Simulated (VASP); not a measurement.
# AlGa7As8 (F-43m) in VASP: phonons with PBEsol

Aim: the phonons of AlGa7As8 with PBEsol.

All numbers are computed with VASP 6.6.1; they aren't measurements. Logs are shortened: lines on timing, memory, paths and dates and some standing lists are left out, and cuts for length are marked.

### 1 The cell of the first run

The structure is cubic, space group F-43m (No. 216). Conventional cell: a = 11.332 Å, b = 11.332 Å, c = 11.332 Å, α = 90.00°, β = 90.00°, γ = 90.00°. Within 3.2 Å of Al (site symmetry -43m) lie 4 As at 2.45 Å. Ga (site symmetry 2mm) has 4 As at 2.45 Å within 3.2 Å. Within 3.2 Å of Ga (site symmetry -43m) lie 4 As at 2.45 Å. Within 3.2 Å of As (site symmetry 3m) lie 3 Ga at 2.45 Å and 1 Al at 2.45 Å. Within 3.2 Å of As (site symmetry 3m) lie 4 Ga at 2.45 Å.

### 2 Phonons, PBEsol

POSCAR reads:

```
AlGa7As8
1.0
   -5.6659936921      5.6659936921     -0.0000000000
   -5.6659936921      0.0000000000      5.6659936921
    0.0000000000      5.6659936921      5.6659936921
  Al              Ga              As
     1     7     8
Direct
     1.0000000000000000    1.0000000000000000    1.0000000000000000
     0.5001429557117641    0.9998570442882359    0.9998570442882359
     0.9998570442882359    0.5001429557117641    0.9998570442882359
     0.9998570442882359    0.9998570442882359    0.5001429557117641
     0.5001429557117641    0.5001429557117641    0.9998570442882359
     0.5001429557117641    0.9998570442882359    0.5001429557117641
     0.9998570442882359    0.5001429557117641    0.5001429557117641
     0.5000000000000000    0.5000000000000000    0.5000000000000000
     0.8749713219648547    0.8749713219648547    0.3750860341054288
     0.3750033731576349    0.8749898805271022    0.3750033731576349
     0.8749898805271022    0.3750033731576349    0.3750033731576349
     0.8749713219648547    0.8749713219648547    0.8749713219648547
     0.3750033731576349    0.3750033731576349    0.3750033731576349
     0.3750860341054288    0.8749713219648547    0.8749713219648547
     0.8749713219648547    0.3750860341054288    0.8749713219648547
     0.3750033731576349    0.3750033731576349    0.8749898805271022
```

INCAR.step1 reads:

```
  ALGO = Normal
  EDIFF = 1E-8
  EDIFFG = -0.002
  ENCUT = 600
  GGA = PS
  IBRION = 2
  ISIF = 3
  ISMEAR = 0
  KPAR = 8
  LASPH = True
  LCHARG = False
  LREAL = False
  LWAVE = False
  NELM = 80
  NSW = 40
  PREC = Accurate
  SIGMA = 0.03
```

INCAR.step2 reads:

```
  ALGO = Normal
  EDIFF = 1E-8
  ENCUT = 600
  GGA = PS
  IBRION = 6
  ISIF = 2
  ISMEAR = 0
  KPAR = 8
  LASPH = True
  LCHARG = False
  LREAL = False
  LWAVE = False
  NELM = 80
  NFREE = 2
  NSW = 1
  POTIM = 0.015
  PREC = Accurate
  SIGMA = 0.03
```

KPOINTS reads:

```
k-points
0
Gamma
  4 4 4
```

Potentials or basis: VASP PAW PBE potentials, release 64 (Al, Ga_d, As).

The run is started by

```console
> cat potpaw_PBE.64/Al/POTCAR potpaw_PBE.64/Ga_d/POTCAR potpaw_PBE.64/As/POTCAR > POTCAR
> cp INCAR.step1 INCAR
> mpirun -np 8 vasp_std > vasp.out
> cp CONTCAR POSCAR
> cp INCAR.step2 INCAR
> mpirun -np 8 vasp_std > vasp.out
```

OUTCAR:

```text
EDIFF = 1E-8
   ENCUT = 600
   GGA = PS
   IBRION = 6
   ISIF = 2
   ISMEAR = 0
   LASPH = True
   LREAL = False
   NELM = 80
   NFREE = 2
   NSW = 1
   POTIM = 0.015
   PREC = Accurate

 ion  position               nearest neighbor table
   1  0.000  0.000  0.000-   9 2.45  12 2.45  14 2.45  15 2.45
   2  0.500  1.000  1.000-  12 2.45  14 2.45  10 2.45  16 2.45
   3  1.000  0.500  1.000-  12 2.45  15 2.45  11 2.45  16 2.45
   4  1.000  1.000  0.500-   9 2.45  12 2.45  11 2.45  10 2.45
   5  0.500  0.500  1.000-  14 2.45  15 2.45  16 2.45  13 2.45
   6  0.500  1.000  0.500-   9 2.45  14 2.45  10 2.45  13 2.45
[... 8 lines left out ...]
  15  0.875  0.375  0.875-   3 2.45   5 2.45   7 2.45   1 2.45
  16  0.375  0.375  0.875-   8 2.45   5 2.45   2 2.45   3 2.45

  LATTYP: Found a face centered cubic cell.
 ALAT       =    11.3298765834

  Lattice vectors:

 A1 = (  -5.6649382917,   5.6649382917,   0.0000000000)
 A2 = (  -5.6649382917,   0.0000000000,   5.6649382917)
 A3 = (   0.0000000000,   5.6649382917,   5.6649382917)

Analysis of symmetry for initial positions (statically):
=====================================================================
 Subroutine PRICEL returns:
 Original cell was already a primitive cell.

 Routine SETGRP: Setting up the symmetry group for a
 face centered cubic supercell.

 Subroutine GETGRP returns: Found 24 space group operations
 (whereof 24 operations were pure point group operations)
 out of a pool of 48 trial point group operations.

The static configuration has the point symmetry T_d .

Analysis of symmetry for dynamics (positions and initial velocities):
=====================================================================
 Subroutine PRICEL returns:
 Original cell was already a primitive cell.

 Routine SETGRP: Setting up the symmetry group for a
 face centered cubic supercell.

 Subroutine GETGRP returns: Found 24 space group operations
 (whereof 24 operations were pure point group operations)
 out of a pool of 48 trial point group operations.

The dynamic configuration has the point symmetry T_d .

 Subroutine INISYM returns: Found 24 space group operations
 (whereof 24 operations are pure point group operations),
 and found     1 'primitive' translations

----------------------------------------------------------------------------------------

                                     Primitive cell

  volume of cell :     363.5930

  direct lattice vectors                    reciprocal lattice vectors
    -5.664938292  5.664938292  0.000000000    -0.088262215  0.088262215 -0.088262215
    -5.664938292  0.000000000  5.664938292    -0.088262215 -0.088262215  0.088262215
     0.000000000  5.664938292  5.664938292     0.088262215  0.088262215  0.088262215

  length of vectors
     8.011432562  8.011432562  8.011432562     0.152874640  0.152874640  0.152874640

  position of ions in fractional coordinates (direct lattice)
     0.000000000  0.000000000  0.000000000
     0.500153710  0.999846290  0.999846290
     0.999846290  0.500153710  0.999846290
     0.999846290  0.999846290  0.500153710
     0.500153710  0.500153710  0.999846290
     0.500153710  0.999846290  0.500153710
[... 8 lines left out ...]
     0.874977453  0.375067642  0.874977453
     0.375002202  0.375002202  0.874993393

  ion indices of the primitive-cell ions
   primitive index   ion index
                 1           1
                 2           2
                 3           3
                 4           4
                 5           5
                 6           6
[... 8 lines left out ...]
                15          15
                16          16
[... 67 lines left out ...]
   NUPDOWN=      -1.0000    fix difference up-down
   EMIN   =  10.00;   EMAX   =-10.00  energy-range for DOS
   EFERMI =   0.00;   METHOD = LEGACY
   ISMEAR =     0;   SIGMA  =   0.03  broadening in eV -4-tet -1-fermi 0-gaus
   EFERMI_NEDOS =   21; number of points for ismear=-14 and -15
   IALGO  =     38    algorithm
   IMIX   =      4    mixing-type and parameters
     AMIX     =   0.40;   BMIX     =  1.00
     AMIX_MAG =   1.60;   BMIX_MAG =  1.00
  volume/ion in A,a.u.               =      22.72       153.35
  Fermi-wavevector in a.u.,A,eV,Ry     =   1.173738  2.218044 18.744222  1.377661
  Thomas-Fermi vector in A             =   2.310146
   LORBIT       =      0    0 simple, 1 ext, 2 COOP (PROOUT), +10 PAW based schemes
   GGA     = PS    functional components
   LHFCALC =     F    Hartree Fock is set to
   AEXX    =    0.0000 exact exchange contribution
   IVDW    =     0    specifies the selected vdW correction
   LEPSILON=     F    determine dielectric tensor
   LRPA    =     F    only Hartree local field effects (RPA)
 finite differences with symmetry
 non-spin polarized calculation
 Gauss-broadening in eV      SIGMA  =   0.03
  energy-cutoff  :      600.00
  volume of cell :      363.59
 maximum number of plane-waves:     12180
   NGX = 33   NGY = 33   NGZ = 33

--------------------------------------- Ionic step        1  -------------------------------------------

 number of electron     134.0000072 magnetization

 Free energy of the ion-electron system (eV)
  ---------------------------------------------------
  ext. energy  EPLUGINS =         0.00000000
  ---------------------------------------------------
  free energy    TOTEN  =       -73.65045389 eV

  energy without entropy =      -73.65045389  energy(sigma->0) =      -73.65045389

------------------------ aborting loop because EDIFF is reached ----------------------------------------

  FORCE on cell =-STRESS in cart. coord.  units (eV):
  Direction    XX          YY          ZZ          XY          YZ          ZX
  --------------------------------------------------------------------------------------
  -------------------------------------------------------------------------------------
  Total        0.0267998      0.0267998      0.0267998      0.0000000      0.0000000      0.0000000
  in kB        0.1180939      0.1180939      0.1180939      0.0000000      0.0000000      0.0000000
  external PRESSURE =       0.1180939 kB  Pullay stress =       0.0000000 kB
[... 131 lines left out ...]
  FREE ENERGIE OF THE ION-ELECTRON SYSTEM (eV)
  ---------------------------------------------------
  free  energy   TOTEN  =       -73.6492881185 eV

  energy  without entropy=      -73.6492881185  energy(sigma->0) =      -73.64928812

[... ionic steps 4 to 10 ...]

--------------------------------------- Ionic step       11  -------------------------------------------

 number of electron     134.0000072 magnetization

------------------------ aborting loop because EDIFF is reached ----------------------------------------
[... 95 lines left out ...]
--------------------------------------- Ionic step       13  -------------------------------------------

 number of electron     134.0000072 magnetization

 Free energy of the ion-electron system (eV)
  ---------------------------------------------------
  ext. energy  EPLUGINS =         0.00000000
  ---------------------------------------------------
  free energy    TOTEN  =       -73.64926613 eV

  energy without entropy =      -73.64926613  energy(sigma->0) =      -73.64926613

 E-fermi :   3.9150     XC(G=0):  -9.6760

 val. band max:        3.7563398405   @ k =   0.0000   0.0000   0.0000
 cond. band min:       4.2915154225   @ k =   0.0000   0.0000   0.0000
 fundamental gap:      0.5351755820
 Fermi energy:         3.9150108679

 k-point     1 :       0.0000    0.0000    0.0000
  band No.  band energies     occupation
      1     -11.0649      2.00000
      2     -11.0644      2.00000
      3     -11.0631      2.00000
      4     -11.0444      2.00000
      5     -11.0222      2.00000
      6     -11.0199      2.00000
[... 1957 lines left out ...]
     78       7.2776      0.00000
     79       7.5174      0.00000
 [bands above 79 left out]

------------------------ aborting loop because EDIFF is reached ----------------------------------------

  FORCE on cell =-STRESS in cart. coord.  units (eV):
  Direction    XX          YY          ZZ          XY          YZ          ZX
  --------------------------------------------------------------------------------------
  -------------------------------------------------------------------------------------
  Total        0.0285292      0.0291998      0.0291998     -0.0006325      0.1057163      0.0006327
  in kB        0.1257142      0.1286694      0.1286694     -0.0027871      0.4658404      0.0027878
  external PRESSURE =       0.1276843 kB  Pullay stress =       0.0000000 kB
[... 31 lines left out ...]
  FREE ENERGIE OF THE ION-ELECTRON SYSTEM (eV)
  ---------------------------------------------------
  free  energy   TOTEN  =       -73.6492661334 eV

  energy  without entropy=      -73.6492661334  energy(sigma->0) =      -73.64926613

 INTERNAL STRAIN TENSORS FROM DISPLACED ATOMS
 ============================================

 INTERNAL STRAIN TENSOR FOR ION    1 for displacements in x,y,z  (eV/Angst):
          X           Y           Z          XY          YZ          ZX
  --------------------------------------------------------------------------------
  x     0.00000     0.00000     0.00000     0.00000     8.11148     0.00000
  y    -0.00000    -0.00000    -0.00000     0.00000     0.00000     8.11148
  z    -0.00000    -0.00000    -0.00000     8.11148     0.00000     0.00000
[... 8 lines left out ...]
 INTERNAL STRAIN TENSOR FOR ION   16 for displacements in x,y,z  (eV/Angst):
          X           Y           Z          XY          YZ          ZX
  --------------------------------------------------------------------------------
  x     0.09394    -0.07129    -0.07129    -0.04171    -7.03516    -0.04172
  y    -0.07129     0.09394    -0.07129    -0.04172    -0.04171    -7.03516
  z    -0.07129    -0.07129     0.09394    -7.03516    -0.04172    -0.04171

 Eigenvectors and eigenvalues of the dynamical matrix
   1 f  =   10.678740 THz    67.096502 2PiTHz  356.204421 cm-1    44.163700 meV
   2 f  =   10.678740 THz    67.096502 2PiTHz  356.204421 cm-1    44.163700 meV
   3 f  =   10.678740 THz    67.096502 2PiTHz  356.204421 cm-1    44.163700 meV
   4 f  =    7.802696 THz    49.025786 2PiTHz  260.269927 cm-1    32.269344 meV
   5 f  =    7.802696 THz    49.025786 2PiTHz  260.269927 cm-1    32.269344 meV
   6 f  =    7.802696 THz    49.025786 2PiTHz  260.269927 cm-1    32.269344 meV
[... 37 lines left out ...]
  44 f  =    1.723677 THz    10.830183 2PiTHz   57.495683 cm-1     7.128553 meV
  45 f  =    1.723677 THz    10.830183 2PiTHz   57.495683 cm-1     7.128553 meV
  46 f/i=    0.006946 THz     0.043640 2PiTHz    0.231679 cm-1     0.028724 meV
  47 f/i=    0.006946 THz     0.043640 2PiTHz    0.231679 cm-1     0.028724 meV
  48 f/i=    0.006946 THz     0.043640 2PiTHz    0.231679 cm-1     0.028724 meV

 ELASTIC MODULI CONTR FROM IONIC RELAXATION (kBar)
 Direction    XX          YY          ZZ          XY          YZ          ZX
 --------------------------------------------------------------------------------
 XX          -0.3305      0.1407      0.1407      0.0000      0.0000      0.0000
 YY           0.1407     -0.3305      0.1407      0.0000     -0.0000     -0.0000
 ZZ           0.1407      0.1407     -0.3305     -0.0000     -0.0000      0.0000
 XY           0.0000     -0.0000     -0.0000   -203.7147      0.0000      0.0000
 YZ          -0.0000      0.0000      0.0000      0.0000   -203.7147     -0.0000
 ZX           0.0000     -0.0000     -0.0000     -0.0000     -0.0000   -203.7147
 --------------------------------------------------------------------------------
```

Run time: 63 min. Hardware: 8 MPI ranks of AMD EPYC 7R43 (Zen 3), shared host; peak memory 1.6 GiB.

What came out:

```yaml
Relaxed_volume: 22.72 Å³/atom
Relaxed_cell: a = 8.011 Å, b = 8.011 Å, c = 8.011 Å, α = 60.00°, β = 60.00°, γ = 60.00°
Space_group_after_relaxing_to_0.1_Å: F-43m (No. 216)
Highest_phonon_frequency_at_Γ_LO-TO_splitting_left_out: 356 cm⁻¹
```

Final structure:
```
Al Ga As
1.0
    -5.66494    5.66494    0.00000
    -5.66494    0.00000    5.66494
     0.00000    5.66494    5.66494
Al Ga As
1 7 8
Direct
  0.00000 0.00000 0.00000
  0.50015 0.99985 0.99985
  0.99985 0.50015 0.99985
  0.99985 0.99985 0.50015
  0.50015 0.50015 0.99985
  0.50015 0.99985 0.50015
  0.99985 0.50015 0.50015
  0.50000 0.50000 0.50000
  0.87498 0.87498 0.37507
  0.37500 0.87499 0.37500
  0.87499 0.37500 0.37500
  0.87498 0.87498 0.87498
  0.37500 0.37500 0.37500
  0.37507 0.87498 0.87498
  0.87498 0.37507 0.87498
  0.37500 0.37500 0.87499
```

Phonon frequencies in cm⁻¹ (negative: imaginary):
| q point | frequencies |
| --- | --- |
| (0.000, 0.000, 0.000) | 0 0 0 57 57 57 59 59 61 61 61 73 73 73 80 80 80 202 204 204 204 214 214 216 231 231 231 231 238 238 238 246 246 246 249 249 249 254 254 254 254 254 260 260 260 356 356 356 |

Caveat: the PAW data sets were made with another functional, which shifts forces and pressure a little.
